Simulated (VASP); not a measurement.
# InAs in VASP: further runs

The runs below take InAs through single point, with r2SCAN.

Everything below comes from runs of VASP 6.6.1. Logs are shortened: lines on timing, memory, paths and dates and some standing lists are left out, and cuts for length are marked.

## Step 1: The cell of the first run

The structure is trigonal, space group R3m (No. 160). The conventional cell has a = 4.428 Å, b = 4.428 Å, c = 10.427 Å, α = 90.00°, β = 90.00°, γ = 120.00°. Within 3.5 Å of In (site symmetry 3m) lie 4 As at 2.65 to 2.69 Å. Within 3.5 Å of As (site symmetry 3m) lie 4 In at 2.65 to 2.69 Å.

## Step 2: Single point, r2SCAN (epitaxial 111 strain +2.5%)

Contents of POSCAR:

```
InAs
1.0
   -0.0805579823      3.0503972504      3.0503972504
    3.0503972504     -0.0805579823      3.0503972504
    3.0503972504      3.0503972504     -0.0805579823
In As
1 1
Direct
   -0.0021474176     -0.0021474176     -0.0021474176
    0.2521474176      0.2521474176      0.2521474176
```

Contents of INCAR.step1:

```
SYSTEM = InAs
  ALGO = Normal
  EDIFF = 1E-4
  ENCUT = 520
  GGA = PE
  ISMEAR = -1
  LASPH = .True.
  LCHARG = .False.
  LREAL = .False.
  LWAVE = .True.
  NBANDS = 16
  NELM = 80
  PREC = Accurate
  SIGMA = 0.02
```

Contents of INCAR.step2:

```
SYSTEM = InAs
  ALGO = Normal
  EDIFF = 1E-6
  ENCUT = 520
  ISIF = 2
  ISMEAR = -1
  ISTART = 1
  LASPH = .True.
  LCHARG = .False.
  LMIXTAU = .True.
  LREAL = .False.
  LWAVE = .False.
  METAGGA = R2SCAN
  NBANDS = 16
  NELM = 80
  PREC = Accurate
  SIGMA = 0.02
```

Contents of KPOINTS:

```
k-points
0
Gamma
  8 8 8
  0 0 0
```

Potentials or basis: VASP PAW PBE potentials, release 64 (In_d, As).

Run with:

```bash
cat potpaw_PBE.64/In_d/POTCAR potpaw_PBE.64/As/POTCAR > POTCAR
cp INCAR.step1 INCAR
mpirun -np 1 vasp_std > vasp.out
cp INCAR.step2 INCAR
mpirun -np 1 vasp_std > vasp.out
```

OUTCAR:

```text
SYSTEM = InAs
   EDIFF = 1E-6
   ENCUT = 520
   ISIF = 2
   ISMEAR = -1
   ISTART = 1
   LASPH = .True.
   LREAL = .False.
   METAGGA = R2SCAN
   NELM = 80
   PREC = Accurate

 ion  position               nearest neighbor table
   1  0.998  0.998  0.998-   2 2.65   2 2.69   2 2.69   2 2.69
   2  0.252  0.252  0.252-   1 2.65   1 2.69   1 2.69   1 2.69

  LATTYP: Found a trigonal (rhomboedric) cell.
 ALAT       =     4.3146652662
 COS(alpha) =     0.4734258943

  Lattice vectors:

 A1 = (  -0.0805579823,   3.0503972504,   3.0503972504)
 A2 = (   3.0503972504,  -0.0805579823,   3.0503972504)
 A3 = (   3.0503972504,   3.0503972504,  -0.0805579823)

Analysis of symmetry for initial positions (statically):
=====================================================================
 Subroutine PRICEL returns:
 Original cell was already a primitive cell.

 Routine SETGRP: Setting up the symmetry group for a
 trigonal (rhombohedral) supercell.

 Subroutine GETGRP returns: Found  6 space group operations
 (whereof  6 operations were pure point group operations)
 out of a pool of 12 trial point group operations.

The static configuration has the point symmetry C_3v.

Analysis of symmetry for dynamics (positions and initial velocities):
=====================================================================
 Subroutine PRICEL returns:
 Original cell was already a primitive cell.

 Routine SETGRP: Setting up the symmetry group for a
 trigonal (rhombohedral) supercell.

 Subroutine GETGRP returns: Found  6 space group operations
 (whereof  6 operations were pure point group operations)
 out of a pool of 12 trial point group operations.

The dynamic configuration has the point symmetry C_3v.

 Subroutine INISYM returns: Found  6 space group operations
 (whereof  6 operations are pure point group operations),
 and found     1 'primitive' translations

----------------------------------------------------------------------------------------

                                     Primitive cell

  volume of cell :      59.0157

  direct lattice vectors                    reciprocal lattice vectors
    -0.080557982  3.050397250  3.050397250    -0.157558752  0.161832592  0.161832592
     3.050397250 -0.080557982  3.050397250     0.161832592 -0.157558752  0.161832592
     3.050397250  3.050397250 -0.080557982     0.161832592  0.161832592 -0.157558752

  length of vectors
[... 74 lines left out ...]
   ISTART =      1    job   : 0-new  1-cont  2-samecut
   ICHARG =      0    charge: 1-file 2-atom 10-const
   ISPIN  =      1    spin polarized calculation?
   LNONCOLLINEAR =      F non collinear calculations
   LSORBIT =      F    spin-orbit coupling
   LASPH  =      T    aspherical Exc in radial PAW
   ENCUT  =  520.0 eV  38.22 Ry    6.18 a.u.   8.02  8.02  8.02*2*pi/ulx,y,z
   NELM   =     80;   NELMIN=  2; NELMDL=  0     # of ELM steps
   EDIFF  = 0.1E-05   stopping-criterion for ELM
   LREAL  =      F    real-space projection
   EDIFFG = 0.1E-04   stopping-criterion for IOM
   NSW    =      0    number of steps for IOM
   IBRION =     -1    ionic relax: 0-MD 1-quasi-New 2-CG
   NFREE  =      0    steps in history (QN), initial steepest desc. (CG)
   ISIF   =      2    stress and relaxation
   ISYM   =      2    0-nonsym 1-usesym 2-fastsym
   POTIM  = 0.5000    time-step for ionic-motion
   TEBEG  =    0.0;   TEEND  =   0.0 temperature during run
   PSTRESS=    0.0 pullay stress
   NELECT =      18.0000    total number of electrons
   NUPDOWN=      -1.0000    fix difference up-down
   EMIN   =  10.00;   EMAX   =-10.00  energy-range for DOS
   EFERMI =   0.00;   METHOD = LEGACY
   ISMEAR =    -1;   SIGMA  =   0.02  broadening in eV -4-tet -1-fermi 0-gaus
   EFERMI_NEDOS =   21; number of points for ismear=-14 and -15
   IALGO  =     38    algorithm
   IMIX   =      4    mixing-type and parameters
     AMIX     =   0.40;   BMIX     =  1.00
     AMIX_MAG =   1.60;   BMIX_MAG =  1.00
  volume/ion in A,a.u.               =      29.51       199.13
  Fermi-wavevector in a.u.,A,eV,Ry     =   1.101987  2.082454 16.522588  1.214376
  Thomas-Fermi vector in A             =   2.238423
   LORBIT       =      0    0 simple, 1 ext, 2 COOP (PROOUT), +10 PAW based schemes
   METAGGA = R2SCAN    functional components
   LHFCALC =     F    Hartree Fock is set to
   AEXX    =    0.0000 exact exchange contribution
   IVDW    =     0    specifies the selected vdW correction
   LEPSILON=     F    determine dielectric tensor
   LRPA    =     F    only Hartree local field effects (RPA)
 non-spin polarized calculation
  energy-cutoff  :      520.00
  volume of cell :       59.02
 maximum number of plane-waves:      1604
   NGX = 17   NGY = 17   NGZ = 17

 number of electron      18.0000006 magnetization

 Free energy of the ion-electron system (eV)
  ---------------------------------------------------
  ext. energy  EPLUGINS =         0.00000000
  ---------------------------------------------------
  free energy    TOTEN  =       -38.03413729 eV

  energy without entropy =      -38.03412750  energy(sigma->0) =      -38.03413240

 E-fermi :   3.7161     XC(G=0):  -9.3597

 val. band max:        3.5851166070   @ k =   0.1250  -0.0000  -0.0000
 cond. band min:       3.8092837970   @ k =   0.0000   0.0000   0.0000
 fundamental gap:      0.2241671900
 Fermi energy:         3.7161037612

 k-point     1 :       0.0000    0.0000    0.0000
  band No.  band energies     occupation
      1     -11.1074      2.00000
      2     -11.1031      2.00000
      3     -11.1031      2.00000
      4     -10.9848      2.00000
      5     -10.9848      2.00000
      6      -8.2501      2.00000
[... 433 lines left out ...]
      3     -11.0787      2.00000
      4     -10.9886      2.00000
      5     -10.9789      2.00000
      6      -7.3992      2.00000
[... 8 lines left out ...]
     15      13.3081      0.00000
     16      14.3041      0.00000

 [... further k-points ...]
[... 5 lines left out ...]
  --------------------------------------------------------------------------------------
  -------------------------------------------------------------------------------------
  Total       -0.6743873     -0.6743873     -0.6743873      0.3360020      0.3360020      0.3360020
  in kB      -18.3084973    -18.3084973    -18.3084973      9.1218983      9.1218983      9.1218983
  external PRESSURE =     -18.3084973 kB  Pullay stress =       0.0000000 kB

 VOLUME and BASIS-vectors are now :
 -----------------------------------------------------------------------------
  energy-cutoff  :      520.00
  volume of cell :       59.02
      direct lattice vectors                 reciprocal lattice vectors
    -0.080557982  3.050397250  3.050397250    -0.157558752  0.161832592  0.161832592
     3.050397250 -0.080557982  3.050397250     0.161832592 -0.157558752  0.161832592
     3.050397250  3.050397250 -0.080557982     0.161832592  0.161832592 -0.157558752

 POSITION                                       TOTAL-FORCE (eV/Angst)
 -----------------------------------------------------------------------------------
      6.00731      6.00731      6.00731         0.005556      0.005556      0.005556
      1.51799      1.51799      1.51799        -0.005556     -0.005556     -0.005556
 -----------------------------------------------------------------------------------
    total drift:                                0.000309      0.000309      0.000309

  FREE ENERGIE OF THE ION-ELECTRON SYSTEM (eV)
  ---------------------------------------------------
  free  energy   TOTEN  =       -38.0341372946 eV

  energy  without entropy=      -38.0341275027  energy(sigma->0) =      -38.03413240
```

Wall time 5.4 min (1 thread of AMD EPYC 7R43 (Zen 3), shared host); peak memory 0.19 GiB.

What came out:

```
Free energy            : -38.0341 eV
Pressure               : -1.8 GPa
Largest force          : 0.010 eV/Å
Band gap on the k mesh : 0.22 eV, indirect (least direct gap 0.25 eV)
```

Forces on the atoms (eV/Å):
```
In   0.006  0.006  0.006
As  -0.006 -0.006 -0.006
```

Stress tensor (GPa, compression positive):
```
-1.83  0.91  0.91
 0.91 -1.83  0.91
 0.91  0.91 -1.83
```

Levels at points of the mesh, in eV from the valence-band top:
```
           k point  band 6  band 7  band 8  band 9  band 10  band 11  band 12  band 13
(0.00, 0.00, 0.00)  -11.84   -0.12   -0.03   -0.03     0.22     4.17     4.17     4.57
(0.50, 0.00, 0.00)  -10.53   -5.53   -0.89   -0.75     1.31     5.08     5.15     7.24
(0.50, 0.50, 0.00)   -9.99   -5.61   -2.25   -2.00     1.88     2.46     9.10     9.53
(0.50, 0.50, 0.50)  -10.38   -5.41   -1.02   -1.02     0.89     4.87     4.87     7.11
```

Caveat: the cell differs from its parent crystal (epitaxial 111 strain +2.5%); the PAW data sets were made with another functional, which shifts forces and pressure a little; spin-orbit coupling is left out, which moves the levels of the heavy elements.

(Continued in part 2 of 2.)
